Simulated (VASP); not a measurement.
# SiSO in VASP: notebook

SiSO is run at these levels: LDA, PBE, PBEsol; tasks: single point.

Everything below comes from runs of VASP 6.6.1. Logs are shortened: lines on timing, memory, paths and dates and some standing lists are left out, and cuts for length are marked.

**1. The cell of the first run**

The cell holds a slab with vacuum, 3 atoms: a = 2.903 Å, b = 2.903 Å, c = 28.749 Å, α = 90.00°, β = 90.00°, γ = 120.00°.

**2. Single point, LDA**

Input file INCAR:

```
PREC = Accurate
ENCUT = 520
EDIFF = 1E-7
ISMEAR = -1
SIGMA = 0.02
LREAL = F
LASPH = T
NELM = 80
ALGO = Normal
ISIF = 2
LWAVE = F
LCHARG = F
LDIPOL = T
IDIPOL = 3
DIPOL = 0.5 0.5 0.313
NBANDS = 15
```

Input file KPOINTS:

```
Automatic mesh
0
Gamma
  12 12 1
```

Input file POSCAR:

```
SiSO
1.0
    2.9029465593      0.0000000000      0.0000000000
   -1.4514732796      2.5140254662      0.0000000000
    0.0000000000      0.0000000000     28.7492293624
Si O S
1 1 1
Direct
    0.3333333333      0.6666666667      0.3187857182
    0.6666666667      0.3333333333      0.3535721247
    0.6666666667      0.3333333333      0.2667977657
```

Potentials or basis: VASP PAW LDA potentials, release 64 (Si, O, S).

Command:

```bash
cat potpaw_LDA.64/Si/POTCAR potpaw_LDA.64/O/POTCAR potpaw_LDA.64/S/POTCAR > POTCAR
mpirun -np 1 vasp_std > vasp.out
```

OUTCAR:

```text
PREC = Accurate
   ENCUT = 520
   EDIFF = 1E-7
   ISMEAR = -1
   LREAL = F
   LASPH = T
   NELM = 80
   ISIF = 2

 ion  position               nearest neighbor table
   1  0.333  0.667  0.319-   2 1.95   2 1.95   2 1.95   3 2.25   3 2.25   3 2.25
   2  0.667  0.333  0.354-   1 1.95   1 1.95   1 1.95
   3  0.667  0.333  0.267-   1 2.25   1 2.25   1 2.25

  LATTYP: Found a hexagonal cell.
 ALAT       =     2.9029465593
 C/A-ratio  =     9.9034649020

  Lattice vectors:

 A1 = (   2.9029465593,   0.0000000000,   0.0000000000)
 A2 = (  -1.4514732796,   2.5140254662,   0.0000000000)
 A3 = (   0.0000000000,   0.0000000000,  28.7492293624)

Analysis of symmetry for initial positions (statically):
=====================================================================
 Subroutine PRICEL returns:
 Original cell was already a primitive cell.

 Routine SETGRP: Setting up the symmetry group for a
 hexagonal supercell.

 Subroutine GETGRP returns: Found  6 space group operations
 (whereof  6 operations were pure point group operations)
 out of a pool of 24 trial point group operations.

The static configuration has the point symmetry C_3v.

Analysis of symmetry for dynamics (positions and initial velocities):
=====================================================================
 Subroutine PRICEL returns:
 Original cell was already a primitive cell.

 Routine SETGRP: Setting up the symmetry group for a
 hexagonal supercell.

 Subroutine GETGRP returns: Found  6 space group operations
 (whereof  6 operations were pure point group operations)
 out of a pool of 24 trial point group operations.

The dynamic configuration has the point symmetry C_3v.

 Subroutine INISYM returns: Found  6 space group operations
 (whereof  6 operations are pure point group operations),
 and found     1 'primitive' translations

----------------------------------------------------------------------------------------

                                     Primitive cell

  volume of cell :     209.8142

  direct lattice vectors                    reciprocal lattice vectors
     2.902946559  0.000000000  0.000000000     0.344477578  0.198884222  0.000000000
    -1.451473280  2.514025466  0.000000000     0.000000000  0.397768445  0.000000000
     0.000000000  0.000000000 28.749229362     0.000000000  0.000000000  0.034783541

  length of vectors
     2.902946559  2.902946559 28.749229362     0.397768445  0.397768445  0.034783541

  position of ions in fractional coordinates (direct lattice)
     0.333333333  0.666666667  0.318785718
     0.666666667  0.333333333  0.353572125
     0.666666667  0.333333333  0.266797766

  ion indices of the primitive-cell ions
   primitive index   ion index
                 1           1
                 2           2
                 3           3

----------------------------------------------------------------------------------------

 KPOINTS: Automatic mesh

Automatic generation of k-mesh.
 Grid dimensions read from file:
 generate k-points for:   12   12    1

 Generating k-lattice:

  Cartesian coordinates                     Fractional coordinates (reciprocal lattice)
     0.028706465  0.016573685  0.000000000     0.083333333  0.000000000  0.000000000
     0.000000000  0.033147370  0.000000000     0.000000000  0.083333333  0.000000000
     0.000000000  0.000000000  0.034783541     0.000000000  0.000000000  1.000000000

  Length of vectors
     0.033147370  0.033147370  0.034783541

  Shift w.r.t. Gamma in fractional coordinates (k-lattice)
     0.000000000  0.000000000  0.000000000

 Subroutine IBZKPT returns following result:
 ===========================================

 Found     19 irreducible k-points:

 Following reciprocal coordinates:
            Coordinates               Weight
  0.000000  0.000000  0.000000      1.000000
  0.083333  0.000000  0.000000      6.000000
  0.166667 -0.000000  0.000000      6.000000
  0.250000  0.000000  0.000000      6.000000
  0.333333  0.000000  0.000000      6.000000
  0.416667  0.000000  0.000000      6.000000
[... 11 lines left out ...]
  0.333333  0.250000  0.000000     12.000000
  0.333333  0.333333  0.000000      2.000000
   k-points           NKPTS =     19   k-points in BZ     NKDIM =     19   number of bands    NBANDS=     15
   number of dos      NEDOS =    301   number of ions     NIONS =      3
   total plane-waves  NPLWV = 124416
   dimension x,y,z NGX =    24 NGY =   24 NGZ =  216
   dimension x,y,z NGXF=    48 NGYF=   48 NGZF=  432
   ions per type =               1   1   1
   NGX,Y,Z   is equivalent  to a cutoff of  13.74, 13.74, 12.49 a.u.
   NGXF,Y,Z  is equivalent  to a cutoff of  27.49, 27.49, 24.98 a.u.
 SYSTEM =  unknown system
   PREC   = accura    normal or accurate (medium, high low for compatibility)
   ISTART =      0    job   : 0-new  1-cont  2-samecut
   ICHARG =      2    charge: 1-file 2-atom 10-const
   ISPIN  =      1    spin polarized calculation?
   LNONCOLLINEAR =      F non collinear calculations
   LSORBIT =      F    spin-orbit coupling
   LASPH  =      T    aspherical Exc in radial PAW
   ENCUT  =  520.0 eV  38.22 Ry    6.18 a.u.   5.40  5.40 53.45*2*pi/ulx,y,z
   NELM   =     80;   NELMIN=  2; NELMDL= -5     # of ELM steps
   EDIFF  = 0.1E-06   stopping-criterion for ELM
   LREAL  =      F    real-space projection
   EDIFFG = 0.1E-05   stopping-criterion for IOM
   NSW    =      0    number of steps for IOM
   IBRION =     -1    ionic relax: 0-MD 1-quasi-New 2-CG
   NFREE  =      0    steps in history (QN), initial steepest desc. (CG)
   ISIF   =      2    stress and relaxation
   ISYM   =      2    0-nonsym 1-usesym 2-fastsym
   POTIM  = 0.5000    time-step for ionic-motion
   TEBEG  =    0.0;   TEEND  =   0.0 temperature during run
   PSTRESS=    0.0 pullay stress
   NELECT =      16.0000    total number of electrons
   NUPDOWN=      -1.0000    fix difference up-down
   EMIN   =  10.00;   EMAX   =-10.00  energy-range for DOS
   EFERMI =   0.00;   METHOD = LEGACY
   ISMEAR =    -1;   SIGMA  =   0.02  broadening in eV -4-tet -1-fermi 0-gaus
   EFERMI_NEDOS =   21; number of points for ismear=-14 and -15
   IALGO  =     38    algorithm
   IMIX   =      4    mixing-type and parameters
     AMIX     =   0.40;   BMIX     =  1.00
     AMIX_MAG =   1.60;   BMIX_MAG =  1.00
  volume/ion in A,a.u.               =      69.94       471.97
  Fermi-wavevector in a.u.,A,eV,Ry     =   0.694230  1.311904  6.557394  0.481955
  Thomas-Fermi vector in A             =   1.776665
   LORBIT       =      0    0 simple, 1 ext, 2 COOP (PROOUT), +10 PAW based schemes
   GGA     = CA    functional components
   LHFCALC =     F    Hartree Fock is set to
   AEXX    =    0.0000 exact exchange contribution
   IVDW    =     0    specifies the selected vdW correction
   LEPSILON=     F    determine dielectric tensor
   LRPA    =     F    only Hartree local field effects (RPA)
 non-spin polarized calculation
  energy-cutoff  :      520.00
  volume of cell :      209.81
 maximum number of plane-waves:      5771
 NGX is ok and might be reduce to    24
   NGX = 11   NGY = 11   NGZ =107

 number of electron      15.9999998 magnetization

 dipolmoment           0.000000      0.000000      0.038796 electrons x Angstroem

 Free energy of the ion-electron system (eV)
  ---------------------------------------------------
  ext. energy  EPLUGINS =         0.00000000
  ---------------------------------------------------
  free energy    TOTEN  =       -18.44396868 eV

  energy without entropy =      -18.44351496  energy(sigma->0) =      -18.44374182

 E-fermi :  -2.5068     XC(G=0):  -2.3661

 val. band max:       -2.7616535414   @ k =   0.0833   0.0000   0.0000
 cond. band min:      -2.5051850150   @ k =   0.0000   0.0000   0.0000
 fundamental gap:      0.2564685264
 Fermi energy:        -2.5067624416

 k-point     1 :       0.0000    0.0000    0.0000
  band No.  band energies     occupation
      1     -24.6007      2.00000
      2     -19.4668      2.00000
      3     -11.5107      2.00000
      4      -7.8637      2.00000
      5      -7.8637      2.00000
      6      -6.6800      2.00000
      7      -2.9022      2.00000
      8      -2.5052      0.96058
      9      -2.5052      0.96058
     10       1.2641      0.00000
     11       2.1823      0.00000
     12       2.5185      0.00000
     13       2.5185      0.00000
     14       2.5341      0.00000
     15       2.8259      0.00000

 k-point     2 :       0.0833    0.0000    0.0000
  band No.  band energies     occupation
      1     -24.5204      2.00000
      2     -19.3446      2.00000
      3     -11.4331      2.00000
      4      -8.3572      2.00000
      5      -7.9502      2.00000
      6      -6.6054      2.00000
      7      -3.4410      2.00000
      8      -2.7617      1.99999
      9      -2.4039      0.01164
     10       1.4197      0.00000
     11       2.0319      0.00000
     12       2.3500      0.00000
     13       2.6933      0.00000
     14       2.8561      0.00000
     15       2.9923      0.00000
[... 275 lines left out ...]
      3     -13.2655      2.00000
      4     -11.3148      2.00000
      5      -9.9749      2.00000
      6      -8.8445      2.00000
      7      -8.0531      2.00000
      8      -4.7412      2.00000
      9      -1.5674      0.00000
     10      -0.4253      0.00000
     11       3.3596      0.00000
     12       4.5674      0.00000
     13       6.1661      0.00000
     14       6.8365      0.00000
     15       7.2762      0.00000

 k-point    19 :       0.3333    0.3333    0.0000
  band No.  band energies     occupation
      1     -22.9637      2.00000
      2     -15.6736      2.00000
      3     -13.0976      2.00000
      4     -11.9156      2.00000
      5      -9.8302      2.00000
      6      -8.7513      2.00000
      7      -8.6325      2.00000
      8      -4.6283      2.00000
      9      -1.1370      0.00000
     10      -1.0957      0.00000
     11       3.7561      0.00000
     12       5.3435      0.00000
     13       5.6158      0.00000
     14       7.5342      0.00000
     15       8.2462      0.00000

------------------------ aborting loop because EDIFF is reached ----------------------------------------

 vacuum level on the upper side and lower side of the slab       (xc-potential included)         0.456        -0.504

  FORCE on cell =-STRESS in cart. coord.  units (eV):
  Direction    XX          YY          ZZ          XY          YZ          ZX
  --------------------------------------------------------------------------------------
  -------------------------------------------------------------------------------------
  Total        0.0777329      0.0777329     -0.0177309      0.0000000      0.0000000      0.0000000
  in kB        0.5935818      0.5935818     -0.1353961      0.0000000      0.0000000      0.0000000
  external PRESSURE =       0.3505892 kB  Pullay stress =       0.0000000 kB

 VOLUME and BASIS-vectors are now :
 -----------------------------------------------------------------------------
  energy-cutoff  :      520.00
  volume of cell :      209.81
      direct lattice vectors                 reciprocal lattice vectors
     2.902946559  0.000000000  0.000000000     0.344477578  0.198884222  0.000000000
    -1.451473280  2.514025466  0.000000000     0.000000000  0.397768445  0.000000000
     0.000000000  0.000000000 28.749229362     0.000000000  0.000000000  0.034783541

 POSITION                                       TOTAL-FORCE (eV/Angst)
 -----------------------------------------------------------------------------------
     -0.00000      1.67602      9.16484         0.000000      0.000000     -0.070666
      1.45147      0.83801     10.16493         0.000000     -0.000000      0.048682
      1.45147      0.83801      7.67023        -0.000000      0.000000      0.021984
 -----------------------------------------------------------------------------------
    total drift:                               -0.000000      0.000000     -0.000887

  FREE ENERGIE OF THE ION-ELECTRON SYSTEM (eV)
  ---------------------------------------------------
  free  energy   TOTEN  =       -18.4439686832 eV

  energy  without entropy=      -18.4435149643  energy(sigma->0) =      -18.44374182

 vacuum level on the upper side and lower side of the slab         2.879         1.900
```

Wall time 55 s (1 thread of Intel Xeon 6975P-C (Granite Rapids), shared host); peak memory 0.29 GiB.

What came out:

```yaml
Free_energy: -18.4440 eV
Largest_force: 0.071 eV/Å
Band_gap_on_the_k_mesh: zero (filled and empty bands touch)
```

Forces on the atoms (eV/Å):
```
Si   0.000  0.000 -0.071
O    0.000  0.000  0.049
S    0.000  0.000  0.022
```

**3. Single point, PBE**

This run uses another cell than the first one, of 71.47 Å³/atom, 1.022 times its volume.

Input file INCAR:

```
SYSTEM = SiSO
PREC = Accurate ; ENCUT = 520
EDIFF = 1E-7 ; ISMEAR = -1
SIGMA = 0.02 ; LREAL = .FALSE.
LASPH = .TRUE. ; NELM = 80
ALGO = Normal ; ISIF = 2
LWAVE = .FALSE. ; LCHARG = .TRUE.
LDIPOL = .TRUE. ; IDIPOL = 3
DIPOL = 0.5 0.5 0.313 ; GGA = PE
LELF = .TRUE. ; LVHAR = .TRUE.
LVACPOTAV = .TRUE. ; NBANDS = 15
```

Input file KPOINTS:

```
Automatic mesh
0
G
  12 12 1
  0 0 0
```

Input file POSCAR:

```
SiSO
1.0
    2.9344772862      0.0000000000      0.0000000000
   -1.4672386431      2.5413318767      0.0000000000
    0.0000000000      0.0000000000     28.7492293624
Si O S
1 1 1
Direct
    0.3333333333      0.6666666667      0.3184609592
    0.6666666667      0.3333333333      0.3537518450
    0.6666666667      0.3333333333      0.2669428045
```

Potentials or basis: VASP PAW PBE potentials, release 64 (Si, O, S).

Command:

```bash
cat potpaw_PBE.64/Si/POTCAR potpaw_PBE.64/O/POTCAR potpaw_PBE.64/S/POTCAR > POTCAR
mpirun -np 1 vasp_std > vasp.out
```

OUTCAR:

```text
SYSTEM = SiSO
   PREC = Accurate
   ENCUT = 520
   EDIFF = 1E-7
   ISMEAR = -1
   LREAL = .FALSE.
   LASPH = .TRUE.
   NELM = 80
   ISIF = 2
   GGA = PE

 ion  position               nearest neighbor table
   1  0.333  0.667  0.318-   2 1.97   2 1.97   2 1.97   3 2.25   3 2.25   3 2.25
   2  0.667  0.333  0.354-   1 1.97   1 1.97   1 1.97
   3  0.667  0.333  0.267-   1 2.25   1 2.25   1 2.25

  LATTYP: Found a hexagonal cell.
 ALAT       =     2.9344772862
 C/A-ratio  =     9.7970529530

[... 532 lines left out ...]
  Direction    XX          YY          ZZ          XY          YZ          ZX
  --------------------------------------------------------------------------------------
  -------------------------------------------------------------------------------------
  Total        0.6945942      0.6945942      1.1223128     -0.0000000      0.0000000     -0.0000000
  in kB        5.1906699      5.1906699      8.3869908     -0.0000000      0.0000000     -0.0000000
  external PRESSURE =       6.2561102 kB  Pullay stress =       0.0000000 kB

 VOLUME and BASIS-vectors are now :
 -----------------------------------------------------------------------------
  energy-cutoff  :      520.00
  volume of cell :      214.40
      direct lattice vectors                 reciprocal lattice vectors
     2.934477286  0.000000000  0.000000000     0.340776194  0.196747227  0.000000000
    -1.467238643  2.541331877  0.000000000     0.000000000  0.393494454  0.000000000
     0.000000000  0.000000000 28.749229362     0.000000000  0.000000000  0.034783541

 POSITION                                       TOTAL-FORCE (eV/Angst)
 -----------------------------------------------------------------------------------
     -0.00000      1.69422      9.15551         0.000000      0.000000      0.121585
      1.46724      0.84711     10.17009         0.000000      0.000000      0.391120
      1.46724      0.84711      7.67440        -0.000000     -0.000000     -0.512705
 -----------------------------------------------------------------------------------
    total drift:                               -0.000000      0.000000     -0.000734

  FREE ENERGIE OF THE ION-ELECTRON SYSTEM (eV)
  ---------------------------------------------------
  free  energy   TOTEN  =       -16.3293617430 eV

  energy  without entropy=      -16.3289741349  energy(sigma->0) =      -16.32916794

 vacuum level on the upper side and lower side of the slab         2.887         1.839
```

OSZICAR:

```text
N       E                     dE             d eps       ncg     rms          rms(c)
DAV:   1     0.137191110683E+03    0.13719E+03   -0.52161E+03   578   0.747E+02
DAV:   2    -0.112027259657E+01   -0.13831E+03   -0.12470E+03  1011   0.164E+02
DAV:   3    -0.174661475003E+02   -0.16346E+02   -0.16098E+02   752   0.729E+01
DAV:   4    -0.178254445249E+02   -0.35930E+00   -0.35815E+00   810   0.126E+01
[... 17 lines left out ...]
DAV:  22    -0.163293609192E+02   -0.12131E-05   -0.26891E-08   540   0.477E-04    0.165E-04
DAV:  23    -0.163293614418E+02   -0.52254E-06   -0.10495E-08   553   0.371E-04    0.243E-04
DAV:  24    -0.163293615968E+02   -0.15507E-06   -0.24369E-09   586   0.210E-04    0.148E-04
DAV:  25    -0.163293617210E+02   -0.12418E-06   -0.16304E-09   509   0.151E-04    0.178E-05
DAV:  26    -0.163293617430E+02   -0.21971E-07   -0.26949E-10   635   0.751E-05
   1 F= -.16329362E+02 E0= -.16329168E+02  d E =-.387608E-03
```

stdout:

```text
POSCAR found type information on POSCAR SiO S
 POSCAR found :  3 types and       3 ions
 scaLAPACK will be used
 LDA part: xc-table for (Slater+PW92), standard interpolation
 POSCAR, INCAR and KPOINTS ok, starting setup
 FFT: planning ... GRIDC
 FFT: planning ... GRID_SOFT
 FFT: planning ... GRID
 WAVECAR not read
 entering main loop
```

Run time: 55 s. Hardware: 1 thread of Intel Xeon 6975P-C (Granite Rapids), shared host; peak memory 0.38 GiB.

What came out:

```
Free energy                     : -16.3294 eV
Largest force                   : 0.513 eV/Å
Band gap on the k mesh          : zero (filled and empty bands touch)
Work function of the upper face : 5.54 eV
Work function of the lower face : 4.49 eV
```

Forces on the atoms (eV/Å):
```
Si   0.000  0.000  0.122
O    0.000  0.000  0.391
S    0.000  0.000 -0.513
```

(Continued in part 2 of 2.)
